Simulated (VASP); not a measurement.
# B2P3 (P-3m1) in VASP: relaxation of cell and atoms with PBE

Aim: the relaxation of cell and atoms of B2P3 with PBE.

Everything below comes from runs of VASP 6.6.1. Logs are shortened: lines on timing, memory, paths and dates and some standing lists are left out, and cuts for length are marked.

## 1. The cell of the first run

The structure is trigonal, space group P-3m1 (No. 164). Conventional cell: a = 4.049 Å, b = 4.049 Å, c = 4.939 Å, α = 90.00°, β = 90.00°, γ = 120.00°. B (site symmetry 3m) has 8 P at 2.41 to 2.53 Å and 3 B at 2.84 Å within 3.2 Å. Within 3.3 Å of P (site symmetry -3m) lie 6 B at 2.47 Å and 6 P at 2.91 Å. Within 3.2 Å of P (site symmetry 3m) lie 5 B at 2.41 to 2.53 Å and 6 P at 2.77 to 2.91 Å.

The cell was generated, and may not be a known phase.

## 2. Relaxation of cell and atoms, PBE

Input file INCAR:

```
SYSTEM = B2P3
PREC     = Accurate       ! precision mode
ENCUT    = 500            ! plane-wave cutoff, eV
EDIFF    = 1E-7           ! SCF threshold, eV
ISMEAR   = 0              ! smearing method
SIGMA    = 0.2            ! smearing width, eV
LREAL    = .False.        ! projectors in reciprocal space
LASPH    = .True.         ! aspherical terms in the spheres
NELM     = 120            ! most SCF steps
ALGO     = Normal         ! electronic algorithm
ISIF     = 3              ! what is computed and relaxed
LWAVE    = .False.        ! write WAVECAR
LCHARG   = .False.        ! write CHGCAR
GGA      = PE             ! functional
IBRION   = 2              ! ionic algorithm
NSW      = 36             ! ionic steps
EDIFFG   = -0.08          ! ionic threshold
GGA_COMPAT= .False.      
NELMIN   = 4
```

Input file KPOINTS:

```
regular mesh
0
Gamma
  5 5 3
  0 0 0
```

Input file POSCAR:

```
B2P3
1.0
    4.0494872000      0.0000000000      0.0000000000
   -2.0247436000      3.5069587900      0.0000000000
    0.0000000000      0.0000000000      4.9387995400
B P
2 3
Direct
    0.6666666700      0.3333333300      0.8371703600
    0.3333333300      0.6666666700      0.1628296400
    0.0000000000      0.0000000000      0.0000000000
    0.6666666700      0.3333333300      0.3496741700
    0.3333333300      0.6666666700      0.6503258300
```

Potentials or basis: VASP PAW PBE potentials, release 64 (B, P).

On the command line:

```bash
$ cat potpaw_PBE.64/B/POTCAR potpaw_PBE.64/P/POTCAR > POTCAR
$ mpirun -np 1 vasp_std > vasp.out
```

OUTCAR:

```text
SYSTEM = B2P3
   PREC = Accurate
   ENCUT = 500
   EDIFF = 1E-7
   ISMEAR = 0
   LREAL = .False.
   LASPH = .True.
   NELM = 120
   ISIF = 3
   GGA = PE
   IBRION = 2
   NSW = 36
   EDIFFG = -0.08
   NELMIN = 4

 ion  position               nearest neighbor table
   1  0.667  0.333  0.837-   4 2.41   3 2.47   3 2.47   3 2.47   5 2.51   5 2.51   5 2.51   4 2.53

   2  0.333  0.667  0.163-   5 2.41   3 2.47   3 2.47   3 2.47   4 2.51   4 2.51   4 2.51   5 2.53

   3  0.000  0.000  0.000-   1 2.47   2 2.47   1 2.47   2 2.47   1 2.47   2 2.47   4 2.91   5 2.91
                             4 2.91   5 2.91   5 2.91   4 2.91
   4  0.667  0.333  0.350-   1 2.41   2 2.51   2 2.51   2 2.51   1 2.53   5 2.77   5 2.77   5 2.77
                             3 2.91   3 2.91   3 2.91
   5  0.333  0.667  0.650-   2 2.41   1 2.51   1 2.51   1 2.51   2 2.53   4 2.77   4 2.77   4 2.77
                             3 2.91   3 2.91   3 2.91

  LATTYP: Found a hexagonal cell.
 ALAT       =     4.0494872000
 C/A-ratio  =     1.2196111004

  Lattice vectors:

 A1 = (   4.0494872000,   0.0000000000,   0.0000000000)
 A2 = (  -2.0247436000,   3.5069587900,   0.0000000000)
 A3 = (   0.0000000000,   0.0000000000,   4.9387995400)

Analysis of symmetry for initial positions (statically):
=====================================================================
 Subroutine PRICEL returns:
 Original cell was already a primitive cell.

 Routine SETGRP: Setting up the symmetry group for a
 hexagonal supercell.

 Subroutine GETGRP returns: Found 12 space group operations
 (whereof 12 operations were pure point group operations)
 out of a pool of 24 trial point group operations.

The static configuration has the point symmetry D_3d.

Analysis of symmetry for dynamics (positions and initial velocities):
=====================================================================
 Subroutine PRICEL returns:
 Original cell was already a primitive cell.

 Routine SETGRP: Setting up the symmetry group for a
 hexagonal supercell.

 Subroutine GETGRP returns: Found 12 space group operations
 (whereof 12 operations were pure point group operations)
 out of a pool of 24 trial point group operations.

The dynamic configuration has the point symmetry D_3d.

 Subroutine INISYM returns: Found 12 space group operations
 (whereof 12 operations are pure point group operations),
 and found     1 'primitive' translations

----------------------------------------------------------------------------------------

                                     Primitive cell

  volume of cell :      70.1378

  direct lattice vectors                    reciprocal lattice vectors
     4.049487200  0.000000000  0.000000000     0.246944848  0.142573674  0.000000000
    -2.024743600  3.506958790  0.000000000     0.000000000  0.285147348  0.000000000
     0.000000000  0.000000000  4.938799540     0.000000000  0.000000000  0.202478354

  length of vectors
     4.049487200  4.049487202  4.938799540     0.285147349  0.285147348  0.202478354

  position of ions in fractional coordinates (direct lattice)
     0.666666670  0.333333330  0.837170360
     0.333333330  0.666666670  0.162829640
     0.000000000  0.000000000  0.000000000
     0.666666670  0.333333330  0.349674170
     0.333333330  0.666666670  0.650325830

  ion indices of the primitive-cell ions
   primitive index   ion index
                 1           1
                 2           2
                 3           3
                 4           4
                 5           5

----------------------------------------------------------------------------------------

 KPOINTS: regular mesh

Automatic generation of k-mesh.
 Grid dimensions read from file:
 generate k-points for:    5    5    3

 Generating k-lattice:

  Cartesian coordinates                     Fractional coordinates (reciprocal lattice)
     0.049388970  0.028514735  0.000000000     0.200000000  0.000000000  0.000000000
     0.000000000  0.057029470  0.000000000     0.000000000  0.200000000  0.000000000
     0.000000000  0.000000000  0.067492785     0.000000000  0.000000000  0.333333333

  Length of vectors
     0.057029470  0.057029470  0.067492785

  Shift w.r.t. Gamma in fractional coordinates (k-lattice)
     0.000000000  0.000000000  0.000000000

 Subroutine IBZKPT returns following result:
 ===========================================

 Found     12 irreducible k-points:

 Following reciprocal coordinates:
            Coordinates               Weight
  0.000000  0.000000  0.000000      1.000000
  0.200000  0.000000  0.000000      6.000000
  0.400000 -0.000000  0.000000      6.000000
  0.200000  0.200000  0.000000      6.000000
  0.400000  0.200000  0.000000      6.000000
  0.000000  0.000000  0.333333      2.000000
  0.200000  0.000000  0.333333      6.000000
  0.000000  0.200000  0.333333      6.000000
  0.400000 -0.000000  0.333333      6.000000
  0.000000  0.400000  0.333333      6.000000
  0.200000  0.200000  0.333333     12.000000
  0.400000  0.200000  0.333333     12.000000
   k-points           NKPTS =     12   k-points in BZ     NKDIM =     12   number of bands    NBANDS=     14
   number of dos      NEDOS =    301   number of ions     NIONS =      5
   total plane-waves  NPLWV =  32400
   dimension x,y,z NGX =    30 NGY =   30 NGZ =   36
   dimension x,y,z NGXF=    60 NGYF=   60 NGZF=   72
   ions per type =               2   3
   NGX,Y,Z   is equivalent  to a cutoff of  12.32, 12.32, 12.12 a.u.
   NGXF,Y,Z  is equivalent  to a cutoff of  24.63, 24.63, 24.24 a.u.
 SYSTEM =  B2P3
   PREC   = accura    normal or accurate (medium, high low for compatibility)
   ISTART =      0    job   : 0-new  1-cont  2-samecut
   ICHARG =      2    charge: 1-file 2-atom 10-const
   ISPIN  =      1    spin polarized calculation?
   LNONCOLLINEAR =      F non collinear calculations
   LSORBIT =      F    spin-orbit coupling
   LASPH  =      T    aspherical Exc in radial PAW
   ENCUT  =  500.0 eV  36.75 Ry    6.06 a.u.   7.38  7.38  9.00*2*pi/ulx,y,z
   NELM   =    120;   NELMIN=  4; NELMDL= -5     # of ELM steps
   EDIFF  = 0.1E-06   stopping-criterion for ELM
   LREAL  =      F    real-space projection
   EDIFFG = -.8E-01   stopping-criterion for IOM
   NSW    =     36    number of steps for IOM
   IBRION =      2    ionic relax: 0-MD 1-quasi-New 2-CG
   NFREE  =      1    steps in history (QN), initial steepest desc. (CG)
   ISIF   =      3    stress and relaxation
   ISYM   =      2    0-nonsym 1-usesym 2-fastsym
   POTIM  = 0.5000    time-step for ionic-motion
   TEBEG  =    0.0;   TEEND  =   0.0 temperature during run
   PSTRESS=    0.0 pullay stress
   NELECT =      21.0000    total number of electrons
   NUPDOWN=      -1.0000    fix difference up-down
   EMIN   =  10.00;   EMAX   =-10.00  energy-range for DOS
   EFERMI =   0.00;   METHOD = LEGACY
   ISMEAR =     0;   SIGMA  =   0.20  broadening in eV -4-tet -1-fermi 0-gaus
   EFERMI_NEDOS =   21; number of points for ismear=-14 and -15
   IALGO  =     38    algorithm
   IMIX   =      4    mixing-type and parameters
     AMIX     =   0.40;   BMIX     =  1.00
     AMIX_MAG =   1.60;   BMIX_MAG =  1.00
  volume/ion in A,a.u.               =      14.03        94.66
  Fermi-wavevector in a.u.,A,eV,Ry     =   1.095210  2.069646 16.319971  1.199484
  Thomas-Fermi vector in A             =   2.231529
   LORBIT       =      0    0 simple, 1 ext, 2 COOP (PROOUT), +10 PAW based schemes
   GGA     = PE    functional components
   LHFCALC =     F    Hartree Fock is set to
   AEXX    =    0.0000 exact exchange contribution
   IVDW    =     0    specifies the selected vdW correction
   LEPSILON=     F    determine dielectric tensor
   LRPA    =     F    only Hartree local field effects (RPA)
 conjugate gradient relaxation of ions
 non-spin polarized calculation
 Gauss-broadening in eV      SIGMA  =   0.20
  energy-cutoff  :      500.00
  volume of cell :       70.14
 maximum number of plane-waves:      1801
 NGX is ok and might be reduce to    30

--------------------------------------- Ionic step        1  -------------------------------------------

 number of electron      20.9999998 magnetization

 Free energy of the ion-electron system (eV)
  ---------------------------------------------------
  ext. energy  EPLUGINS =         0.00000000
  ---------------------------------------------------
  free energy    TOTEN  =       -22.70246565 eV

  energy without entropy =      -22.61870605  energy(sigma->0) =      -22.66058585

------------------------ aborting loop because EDIFF is reached ----------------------------------------

  FORCE on cell =-STRESS in cart. coord.  units (eV):
  Direction    XX          YY          ZZ          XY          YZ          ZX
  --------------------------------------------------------------------------------------
  -------------------------------------------------------------------------------------
  Total       -6.9654492     -6.9654492     -6.0047959      0.0000000      0.0000000      0.0000000
  in kB     -159.1137171   -159.1137174   -137.1692416      0.0000000      0.0000000      0.0000000
  external PRESSURE =    -151.7988920 kB  Pullay stress =       0.0000000 kB
[... 98 lines left out ...]
  FREE ENERGIE OF THE ION-ELECTRON SYSTEM (eV)
  ---------------------------------------------------
  free  energy   TOTEN  =       -23.6934186399 eV

  energy  without entropy=      -23.6268696870  energy(sigma->0) =      -23.66014416

 E-fermi :  10.5879     XC(G=0): -11.8766

 val. band max:       10.5876017803   @ k =   0.2000   0.0000   0.3333
 cond. band min:      10.6756818480   @ k =   0.4000  -0.0000   0.0000
 fundamental gap:      0.0880800677
 Fermi energy:        10.5879300323

 k-point     1 :       0.0000    0.0000    0.0000
  band No.  band energies     occupation
      1      -7.2867      2.00000
      2      -1.2823      2.00000
      3      -0.2954      2.00000
      4       5.1446      2.00000
      5       5.1446      2.00000
      6       6.2370      2.00000
      7       6.2370      2.00000
      8       6.7238      2.00000
      9       7.8155      2.00000
     10       9.0427      2.00000
     11       9.0427      2.00000
     12      10.1734      1.99662
     13      12.6366      0.00000
     14      12.7972      0.00000
[... 173 lines left out ...]
      1      -3.2073      2.00000
      2      -3.0420      2.00000
      3      -1.3418      2.00000
      4       0.0582      2.00000
      5       0.7662      2.00000
      6       2.9928      2.00000
      7       7.0084      2.00000
      8       7.4976      2.00000
      9       8.6254      2.00000
     10      10.7574      0.23068
     11      10.9811      0.00543
     12      12.6449      0.00000
     13      13.3648      0.00000
     14      14.0436      0.00000

[... ionic steps 4 to 9 ...]

--------------------------------------- Ionic step       10  -------------------------------------------

 number of electron      20.9999998 magnetization

------------------------ aborting loop because EDIFF is reached ----------------------------------------
[... 73 lines left out ...]
--------------------------------------- Ionic step       12  -------------------------------------------

 number of electron      20.9999998 magnetization

 Free energy of the ion-electron system (eV)
  ---------------------------------------------------
  ext. energy  EPLUGINS =         0.00000000
  ---------------------------------------------------
  free energy    TOTEN  =       -25.18815791 eV

  energy without entropy =      -25.11470092  energy(sigma->0) =      -25.15142941

 E-fermi :   9.5761     XC(G=0): -11.5708

 val. band max:        9.5714489923   @ k =   0.4000  -0.0000   0.0000
 cond. band min:       9.6003873001   @ k =   0.4000  -0.0000   0.3333
 fundamental gap:      0.0289383078
 Fermi energy:         9.5761174309

 k-point     1 :       0.0000    0.0000    0.0000
  band No.  band energies     occupation
      1      -7.4804      2.00000
      2      -0.7974      2.00000
      3      -0.4992      2.00000
      4       4.0562      2.00000
      5       4.0562      2.00000
      6       4.2561      2.00000
      7       5.0249      2.00000
      8       5.0249      2.00000
      9       5.5536      2.00000
     10       7.9068      2.00000
     11       8.8807      2.00000
     12       8.8807      2.00000
     13      11.6702      0.00000
     14      12.1736      0.00000
[... 217 lines left out ...]
  FREE ENERGIE OF THE ION-ELECTRON SYSTEM (eV)
  ---------------------------------------------------
  free  energy   TOTEN  =       -25.1881579133 eV

  energy  without entropy=      -25.1147009155  energy(sigma->0) =      -25.15142941

 reached required accuracy - stopping structural energy minimisation
```

Wall time 1.8 min (1 thread of Intel Xeon 8481C, shared host); peak memory 0.17 GiB.

What came out:

```yaml
Free_energy: -25.1882 eV
Relaxed_volume: 11.35 Å³/atom
Relaxed_cell: a = 3.876 Å, b = 3.876 Å, c = 4.360 Å, α = 90.00°, β = 90.00°, γ = 120.00°
Space_group_after_relaxing_to_0.1_Å: P-3m1 (No. 164)
Energy_gained_by_relaxing: 497.1 meV/atom
Ionic_steps: 12
Pressure_after_relaxing: 0.2 GPa
Largest_force_after_relaxing: 0.043 eV/Å
Band_gap_on_the_k_mesh: zero (an odd number of electrons rules out a gap without spin polarisation)
```

Forces on the atoms (eV/Å):
```
B    0.000  0.000 -0.022
B    0.000  0.000  0.022
P    0.000  0.000  0.000
P    0.000  0.000  0.043
P    0.000  0.000 -0.043
```

Stress tensor (GPa, compression positive):
```
-0.06  0.00  0.00
 0.00 -0.06  0.00
 0.00  0.00  0.67
```

The path:
| step | energy change (eV) | largest force (eV/Å) | pressure (GPa) | volume (Å³) |
| --- | --- | --- | --- | --- |
| 1 | 0.0000 | 0.7853 | -15.18 | 70.14 |
| 2 | -0.9417 | 1.3351 | -2.59 | 57.49 |
| 3 | -0.9910 | 1.4294 | 2.63 | 54.60 |
| 4 | -1.3738 | 1.6126 | 5.93 | 53.55 |
| 5 | -1.9588 | 0.7629 | 15.41 | 51.27 |
| 6 | -2.1901 | 0.4088 | 10.12 | 52.91 |
| 7 | -2.3904 | 0.1302 | 0.10 | 56.86 |
| 8 | -2.4218 | 0.1405 | -0.37 | 56.95 |
| 9 | -2.4711 | 0.2173 | -1.16 | 57.14 |
| 10 | -2.4764 | 0.2378 | -1.18 | 57.19 |
| 11 | -2.4827 | 0.1515 | -1.03 | 57.27 |
| 12 | -2.4857 | 0.0432 | 0.19 | 56.74 |

Final structure:
```xyz
5
Lattice="3.8764 0.0000 0.0000 -1.9382 3.3571 0.0000 0.0000 0.0000 4.3604" Properties=species:S:1:pos:R:3 pbc="T T T"
B     1.9382    1.1190    3.2064
B     0.0000    2.2381    1.1540
P     0.0000    0.0000    0.0000
P     1.9382    1.1190    1.1811
P     0.0000    2.2381    3.1793
```

Caveat: the k points lie up to 0.48 Å⁻¹ apart in the final cell, too coarse for converged energies and pressures of a metal; the volume moved by over 15 % at a fixed basis, so the end points are rough; an odd number of electrons without spin polarisation forces a metal; a magnetic or distorted state may lie lower; the relaxation stopped at a loose force limit of 0.08 eV/Å, so its end isn't a converged minimum.

The gap in the log of VASP goes by the Fermi energy; the results here count the filled bands.